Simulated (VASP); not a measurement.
# Si2W in VASP: further runs

Si2W is run at these levels: LDA; tasks: electric field gradients.

All numbers are computed with VASP 6.6.1; they aren't measurements. Logs are shortened: lines on timing, memory, paths and dates and some standing lists are left out, and cuts for length are marked.

### Step 1. The cell of the first run

It takes space group I4/mmm (No. 139, tetragonal). The conventional cell has a = 3.254 Å, b = 3.254 Å, c = 7.984 Å, α = 90.00°, β = 90.00°, γ = 90.00°. Within 3.5 Å of Si (site symmetry 4mm) lie 9 Si at 2.66 to 3.25 Å and 5 W at 2.66 Å. Within 3.5 Å of W (site symmetry 4/mmm) lie 10 Si at 2.66 Å and 4 W at 3.25 Å.

### Step 2. Electric field gradients, LDA (14.09 Å³/atom)

Input file INCAR:

```
PREC = Accurate
ENCUT = 520
EDIFF = 1E-8
ISMEAR = -1
SIGMA = 0.05
LREAL = False
LASPH = True
NELM = 100
ALGO = Normal
ISIF = 2
LWAVE = False
LCHARG = False
LEFG = True
ISYM = 0
NBANDS = 18
```

Input file KPOINTS:

```
Automatic mesh
0
Gamma
  11 11 14
```

Input file POSCAR:

```
Si2W
1.0
   -1.6271340025      1.6271340025      3.9918480510
    1.6271340025     -1.6271340025      3.9918480510
    1.6271340025      1.6271340025     -3.9918480510
Si W
2 1
Direct
    0.3330000000      0.3330000000      0.0000000000
    0.6670000000      0.6670000000      0.0000000000
    0.0000000000      0.0000000000      0.0000000000
```

Potentials or basis: VASP PAW LDA potentials, release 64 (Si, W_sv).

Started as:

```console
$ cat potpaw_LDA.64/Si/POTCAR potpaw_LDA.64/W_sv/POTCAR > POTCAR
$ mpirun -np 1 vasp_std > vasp.out
```

OUTCAR:

```text
PREC = Accurate
   ENCUT = 520
   EDIFF = 1E-8
   ISMEAR = -1
   LREAL = False
   LASPH = True
   NELM = 100
   ISIF = 2
   ISYM = 0

 ion  position               nearest neighbor table
   1  0.333  0.333  0.000-   2 2.66   2 2.66   2 2.66   2 2.66   3 2.66   3 2.66   3 2.66   3 2.66
                             3 2.66   2 2.67
   2  0.667  0.667  0.000-   1 2.66   1 2.66   1 2.66   1 2.66   3 2.66   3 2.66   3 2.66   3 2.66
                             3 2.66   1 2.67
   3  0.000  0.000  0.000-   1 2.66   2 2.66   2 2.66   1 2.66   2 2.66   2 2.66   2 2.66   1 2.66
                             1 2.66   1 2.66

IMPORTANT INFORMATION: All symmetrisations will be switched off!
NOSYMM: (Re-)initialisation of all symmetry stuff for point group C_1.

----------------------------------------------------------------------------------------

                                     Primitive cell

  volume of cell :      42.2747

  direct lattice vectors                    reciprocal lattice vectors
    -1.627134003  1.627134003  3.991848051     0.000000000  0.307288766  0.125255269
     1.627134003 -1.627134003  3.991848051     0.307288766  0.000000000  0.125255269
     1.627134003  1.627134003 -3.991848051     0.307288766  0.307288766  0.000000000

  length of vectors
     4.607600350  4.607600350  4.607600350     0.331836207  0.331836207  0.434571941

  position of ions in fractional coordinates (direct lattice)
     0.333000000  0.333000000  0.000000000
     0.667000000  0.667000000  0.000000000
     0.000000000  0.000000000  0.000000000

  ion indices of the primitive-cell ions
   primitive index   ion index
                 1           1
                 2           2
                 3           3

----------------------------------------------------------------------------------------

 KPOINTS: Automatic mesh

Automatic generation of k-mesh.
 Grid dimensions read from file:
 generate k-points for:   11   11   14

 Generating k-lattice:

  Cartesian coordinates                     Fractional coordinates (reciprocal lattice)
     0.000000000  0.027935342  0.011386843     0.090909091  0.000000000 -0.000000000
     0.027935342  0.000000000  0.011386843     0.000000000  0.090909091 -0.000000000
[... 122 lines left out ...]
  ---------------------------------------------------
  free energy    TOTEN  =       -27.22334691 eV

  energy without entropy =      -27.22084890  energy(sigma->0) =      -27.22209790

 E-fermi :  11.2585     XC(G=0): -12.4392

 val. band max:       11.2561099879   @ k =   0.4545   0.4545   0.3571
 cond. band min:      11.2608531438   @ k =  -0.2727  -0.1818   0.2857
 fundamental gap:      0.0047431558
 Fermi energy:        11.2584841484

 k-point     1 :       0.0000    0.0000    0.0000
  band No.  band energies     occupation
      1     -62.2541      2.00000
      2     -26.7483      2.00000
      3     -26.7158      2.00000
      4     -26.7157      2.00000
      5      -2.3902      2.00000
      6       4.7509      2.00000
[... 481 lines left out ...]
      5       1.0663      2.00000
      6       2.7756      2.00000
[... 10 lines left out ...]
     17      18.1506      0.00000
     18      19.3020      0.00000

 [... further k-points ...]

------------------------ aborting loop because EDIFF is reached ----------------------------------------

  FORCE on cell =-STRESS in cart. coord.  units (eV):
  Direction    XX          YY          ZZ          XY          YZ          ZX
  --------------------------------------------------------------------------------------
  -------------------------------------------------------------------------------------
  Total       -3.3983319     -3.3983321     -4.4132481      0.0121401     -0.0004532     -0.0004530
  in kB     -128.7940311   -128.7940404   -167.2585364      0.4601011     -0.0171741     -0.0171675
  external PRESSURE =    -141.6155360 kB  Pullay stress =       0.0000000 kB

 VOLUME and BASIS-vectors are now :
 -----------------------------------------------------------------------------
  energy-cutoff  :      520.00
  volume of cell :       42.27
      direct lattice vectors                 reciprocal lattice vectors
    -1.627134003  1.627134003  3.991848051     0.000000000  0.307288766  0.125255269
     1.627134003 -1.627134003  3.991848051     0.307288766  0.000000000  0.125255269
     1.627134003  1.627134003 -3.991848051     0.307288766  0.307288766  0.000000000

 POSITION                                       TOTAL-FORCE (eV/Angst)
 -----------------------------------------------------------------------------------
      0.00000      0.00000      2.65857        -0.000233     -0.000233      0.388687
      0.00000      0.00000      5.32513         0.000233      0.000233     -0.388687
      0.00000      0.00000      0.00000         0.000000     -0.000000      0.000000
 -----------------------------------------------------------------------------------
    total drift:                               -0.000000     -0.000000      0.000000

  FREE ENERGIE OF THE ION-ELECTRON SYSTEM (eV)
  ---------------------------------------------------
  free  energy   TOTEN  =       -27.2233469066 eV

  energy  without entropy=      -27.2208488976  energy(sigma->0) =      -27.22209790

 Electric field gradients (V/A^2)
---------------------------------------------------------------------
 ion       V_xx      V_yy      V_zz      V_xy      V_xz      V_yz
---------------------------------------------------------------------
   1       4.279     4.279    -8.559     0.090     0.001     0.001
   2       4.279     4.279    -8.559     0.090     0.001     0.001
   3      59.658    59.658  -119.317     0.139     0.026     0.026
---------------------------------------------------------------------

 Electric field gradients after diagonalization (V/A^2)
 (convention: |V_zz| > |V_xx| > |V_yy|)
----------------------------------------------------------------------
 ion       V_xx      V_yy      V_zz     asymmetry (V_yy - V_xx)/ V_zz
----------------------------------------------------------------------
   1       4.370     4.189    -8.559       0.021
   2       4.370     4.189    -8.559       0.021
   3      59.798    59.519  -119.317       0.002
----------------------------------------------------------------------

           NMR quadrupolar parameters

 Cq : quadrupolar parameter    Cq=e*Q*V_zz/h
 eta: asymmetry parameters     (V_yy - V_xx)/ V_zz
 Q  : nuclear electric quadrupole moment in mb (millibarn)
----------------------------------------------------------------------
 ion       Cq(MHz)       eta       Q (mb)
----------------------------------------------------------------------
   1      -0.021       0.021       1.000
   2      -0.021       0.021       1.000
   3      -0.289       0.002       1.000
----------------------------------------------------------------------
```

Wall time 16 min (1 thread of Intel Xeon 8481C, shared host); peak memory 0.67 GiB.

Results:

```
Free energy                             : -27.2233 eV
Pressure                                : -14.2 GPa
Largest force                           : 0.389 eV/Å
Band gap on the k mesh                  : zero (bands 11 and 12 overlap by 1.19 eV)
Largest electric field gradient by atom : Si -8.6; W -119.3 V/Å²
```

Forces in eV/Å, atoms in the order of the input:
```
Si   0.000  0.000  0.389
Si   0.000  0.000 -0.389
W    0.000  0.000  0.000
```

Electric field gradients, principal values (V/Å²):
```
atom   least  middle  greatest (by size)
1 Si   4.189   4.370              -8.559
2 Si   4.189   4.370              -8.559
 3 W  59.519  59.798            -119.317
```

Caveat: the cell stands under tension; without QUAD_EFG the Cq values of the log hold for a quadrupole moment of 1 mb, not for the nuclei; spin-orbit coupling is left out, which moves the levels of the heavy elements.

### Step 3. Electric field gradients, LDA (equal xy, yz and zx shear strains of -1 %)

Input file INCAR:

```
ALGO = Normal
EDIFF = 1E-8
ENCUT = 400
GGA = CA
GGA_COMPAT = False
ISIF = 2
ISMEAR = -1
LASPH = True
LCHARG = False
LEFG = True
LREAL = False
LWAVE = False
NBANDS = 18
NELM = 120
PREC = Accurate
SIGMA = 0.05
```

Input file KPOINTS:

```
k-points
0
Gamma
  11 11 14
```

Input file POSCAR:

```
Si2W
1.0
   -1.6337300000      1.5943300000      3.9400000000
    1.5943300000     -1.6337300000      3.9400000000
    1.6176700000      1.6176700000     -3.9560600000
Si W
2 1
Direct
    0.3330000000      0.3330000000      0.0000000000
    0.6670000000      0.6670000000      0.0000000000
    0.0000000000      0.0000000000      0.0000000000
```

Potentials or basis: VASP PAW LDA potentials, release 64 (Si, W_sv).

Started as:

```console
$ cat potpaw_LDA.64/Si/POTCAR potpaw_LDA.64/W_sv/POTCAR > POTCAR
$ mpirun -np 1 vasp_std > vasp.out
```

OUTCAR:

```text
EDIFF = 1E-8
   ENCUT = 400
   GGA = CA
   ISIF = 2
   ISMEAR = -1
   LASPH = True
   LREAL = False
   NELM = 120
   PREC = Accurate

 ion  position               nearest neighbor table
   1  0.333  0.333  0.000-   2 2.60   3 2.60   3 2.62   2 2.63   2 2.63   2 2.63   3 2.63   2 2.63
                             3 2.63   3 2.63
   2  0.667  0.667  0.000-   1 2.60   3 2.60   3 2.62   1 2.63   1 2.63   1 2.63   3 2.63   1 2.63
                             3 2.63   3 2.63
   3  0.000  0.000  0.000-   2 2.60   1 2.60   2 2.62   1 2.62   2 2.63   1 2.63   2 2.63   1 2.63
                             1 2.63   2 2.63

  Warning from LATTYP: Got some problem with cell dimensions!
  Tried to take original basis but could not verify dimensions!
  LATTYP: Found a base centered monoclinic cell.
 ALAT       =     4.5198558231
 B/A-ratio  =     1.0100247465
 C/A-ratio  =     0.9987774867
 COS(beta)  =    -0.4882383855

  Lattice vectors:

 A1 = (  -3.2120000000,   0.0160600000,   0.0160600000)
 A2 = (   0.0160600000,  -3.2120000000,   0.0160600000)
 A3 = (   1.5782700000,   1.5782700000,   3.9239400000)

Analysis of symmetry for initial positions (statically):
=====================================================================
 Subroutine PRICEL returns:
 Original cell was already a primitive cell.

 Routine SETGRP: Setting up the symmetry group for a
 base centered monoclinic supercell.

 Subroutine GETGRP returns: Found  4 space group operations
 (whereof  4 operations were pure point group operations)
 out of a pool of  4 trial point group operations.

The static configuration has the point symmetry C_2h.

Analysis of symmetry for dynamics (positions and initial velocities):
=====================================================================
 Subroutine PRICEL returns:
[... 673 lines left out ...]

  FORCE on cell =-STRESS in cart. coord.  units (eV):
  Direction    XX          YY          ZZ          XY          YZ          ZX
  --------------------------------------------------------------------------------------
  -------------------------------------------------------------------------------------
  Total       -1.3802008     -1.3802008     -2.1619868      0.5215455      0.5189673      0.5189673
  in kB      -54.4049285    -54.4049285    -85.2214675     20.5583454     20.4567198     20.4567188
  external PRESSURE =     -64.6771082 kB  Pullay stress =       0.0000000 kB

 VOLUME and BASIS-vectors are now :
 -----------------------------------------------------------------------------
  energy-cutoff  :      400.00
  volume of cell :       40.65
      direct lattice vectors                 reciprocal lattice vectors
    -1.633730000  1.594330000  3.940000000     0.002202302  0.311985887  0.128474494
     1.594330000 -1.633730000  3.940000000     0.311985887  0.002202302  0.128474494
     1.617670000  1.617670000 -3.956060000     0.312912712  0.312912712  0.003129127

 POSITION                                       TOTAL-FORCE (eV/Angst)
 -----------------------------------------------------------------------------------
     -0.01312     -0.01312      2.62404        -0.011485     -0.011485      0.310322
     -0.02628     -0.02628      5.25596         0.011485      0.011485     -0.310322
      0.00000      0.00000      0.00000        -0.000000      0.000000      0.000000
 -----------------------------------------------------------------------------------
    total drift:                                0.000000      0.000000     -0.000000

  FREE ENERGIE OF THE ION-ELECTRON SYSTEM (eV)
  ---------------------------------------------------
  free  energy   TOTEN  =       -27.3205246161 eV

  energy  without entropy=      -27.3180811232  energy(sigma->0) =      -27.31930287

 Electric field gradients (V/A^2)
---------------------------------------------------------------------
 ion       V_xx      V_yy      V_zz      V_xy      V_xz      V_yz
---------------------------------------------------------------------
   1       4.671     4.671    -9.342    -2.281    -1.854    -1.854
   2       4.671     4.671    -9.342    -2.281    -1.854    -1.854
   3      64.401    64.401  -128.803   -15.989   -14.157   -14.157
---------------------------------------------------------------------

 Electric field gradients after diagonalization (V/A^2)
 (convention: |V_zz| > |V_xx| > |V_yy|)
----------------------------------------------------------------------
 ion       V_xx      V_yy      V_zz     asymmetry (V_yy - V_xx)/ V_zz
----------------------------------------------------------------------
   1       6.952     2.949    -9.901       0.404
   2       6.952     2.949    -9.901       0.404
   3      80.390    50.646  -131.036       0.227
----------------------------------------------------------------------

           NMR quadrupolar parameters

 Cq : quadrupolar parameter    Cq=e*Q*V_zz/h
 eta: asymmetry parameters     (V_yy - V_xx)/ V_zz
 Q  : nuclear electric quadrupole moment in mb (millibarn)
----------------------------------------------------------------------
 ion       Cq(MHz)       eta       Q (mb)
----------------------------------------------------------------------
   1      -0.024       0.404       1.000
   2      -0.024       0.404       1.000
   3      -0.317       0.227       1.000
----------------------------------------------------------------------
```

OSZICAR:

```text
N       E                     dE             d eps       ncg     rms          rms(c)
DAV:   1     0.110884475852E+03    0.11088E+03   -0.93084E+03 16864   0.102E+03
DAV:   2    -0.243441091440E+02   -0.13523E+03   -0.13194E+03 19504   0.284E+02
DAV:   3    -0.281752386959E+02   -0.38311E+01   -0.37860E+01 20890   0.448E+01
DAV:   4    -0.282066917576E+02   -0.31453E-01   -0.31424E-01 20122   0.434E+00
DAV:   5    -0.282070377852E+02   -0.34603E-03   -0.34601E-03 19980   0.469E-01    0.250E+01
DAV:   6    -0.274460519547E+02    0.76099E+00   -0.34462E+00 18112   0.129E+01    0.855E+00
DAV:   7    -0.273486667593E+02    0.97385E-01   -0.28121E-01 17962   0.294E+00    0.460E+00
DAV:   8    -0.273212811560E+02    0.27386E-01   -0.54450E-02 18956   0.171E+00    0.301E-01
DAV:   9    -0.273207036161E+02    0.57754E-03   -0.11815E-03 19680   0.277E-01    0.181E-01
DAV:  10    -0.273205309691E+02    0.17265E-03   -0.28934E-04 20108   0.151E-01    0.404E-02
DAV:  11    -0.273205248341E+02    0.61350E-05   -0.39332E-05 18942   0.458E-02    0.199E-02
DAV:  12    -0.273205248169E+02    0.17190E-07   -0.19997E-06 19618   0.912E-03    0.552E-03
DAV:  13    -0.273205246151E+02    0.20178E-06   -0.56580E-07 18834   0.669E-03    0.959E-04
DAV:  14    -0.273205246161E+02   -0.96361E-09   -0.17547E-08 14508   0.117E-03
   1 F= -.27320525E+02 E0= -.27319303E+02  d E =-.244349E-02
```

Wall time 3.6 min (1 thread of Oxide Virtual Turin-like, shared host); peak memory 0.29 GiB.

Results:

```
Free energy                             : -27.3205 eV
Pressure                                : -6.5 GPa
Largest force                           : 0.311 eV/Å
Band gap on the k mesh                  : zero (bands 11 and 12 overlap by 1.21 eV)
Largest electric field gradient by atom : Si -9.9; W -131.0 V/Å²
```

Forces in eV/Å, atoms in the order of the input:
```
Si  -0.011 -0.011  0.310
Si   0.011  0.011 -0.310
W    0.000  0.000  0.000
```

Stress tensor (GPa, compression positive):
```
-5.44  2.06  2.05
 2.06 -5.44  2.05
 2.05  2.05 -8.52
```

Levels at points of the mesh, in eV from the Fermi level:
```csv
k point,band 7,band 8,band 9,band 10,band 11,band 12,band 13,band 14,band 15,band 16
"(0.00, 0.00, 0.00)",-3.81,-3.32,-2.91,-2.76,0.65,2.64,2.94,3.22,3.26,4.48
"(0.00, 0.00, 0.50)",-5.92,-5.62,-4.97,-3.27,-1.66,2.67,2.90,3.05,3.72,4.48
```

Electric field gradients, principal values (V/Å²):
```tsv
atom	least	middle	greatest (by size)
1 Si	2.949	6.952	-9.901
2 Si	2.949	6.952	-9.901
3 W	50.646	80.390	-131.036
```

Caveat: the cell differs from its parent crystal (equal xy, yz and zx shear strains of -1 %); the cell stands under tension; without QUAD_EFG the Cq values of the log hold for a quadrupole moment of 1 mb, not for the nuclei; spin-orbit coupling is left out, which moves the levels of the heavy elements.

The gap in the log of VASP goes by the Fermi energy; the results here count the filled bands.